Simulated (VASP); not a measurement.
A run of VASP 6.6.1 is set up as follows.

Contents of INCAR:

```
SYSTEM = CdS
PREC = Accurate ; ENCUT = 520
EDIFF = 1E-6 ; ISMEAR = 0
SIGMA = 0.05 ; LREAL = .FALSE.
LASPH = .TRUE. ; NELM = 60
ALGO = Normal ; ISIF = 2
LWAVE = .FALSE. ; LCHARG = .FALSE.
GGA = PS ; NBANDS = 26
```

KPOINTS

```
regular mesh
0
G
  9 9 4
  0 0 0
```

The input POSCAR:

```
CdS
1.0
    4.1500000000      0.0000000000      0.0000000000
   -2.0750000000      3.5940054257      0.0000000000
    0.0000000000      0.0000000000      6.7370000000
Cd S
2 2
Direct
    0.3333333333      0.6666666667      0.0000000000
    0.6666666667      0.3333333333      0.5000000000
    0.3333333333      0.6666666667      0.3750000000
    0.7028112450      0.3333333333      0.8750000000
```

Potentials or basis: VASP PAW PBE potentials, release 64 (Cd, S).

Command:

```bash
$ cat potpaw_PBE.64/Cd/POTCAR potpaw_PBE.64/S/POTCAR > POTCAR
$ mpirun -np 1 vasp_std > vasp.out
```

Q: What does it give for the largest force?

A: 0.846 eV/Å.

Q: Predict the pressure.

A: -0.3 GPa.

Q: Predict the band gap on the k mesh.

A: 1.06 eV.

Stress tensor (GPa, compression positive):
```
-0.26  1.53  0.91
 1.53 -0.60  0.24
 0.91  0.24 -0.12
```

Caveat: the PAW data sets were made with another functional, which shifts forces and pressure a little. Expect the measured gap to be larger: semilocal functionals such as PBEsol lack the derivative discontinuity.

The PBEsol single point behind this (4 atoms in its input) took 2.5 min of wall time on one MPI rank of Intel Xeon 6975P-C (Granite Rapids). The host was shared with other jobs.
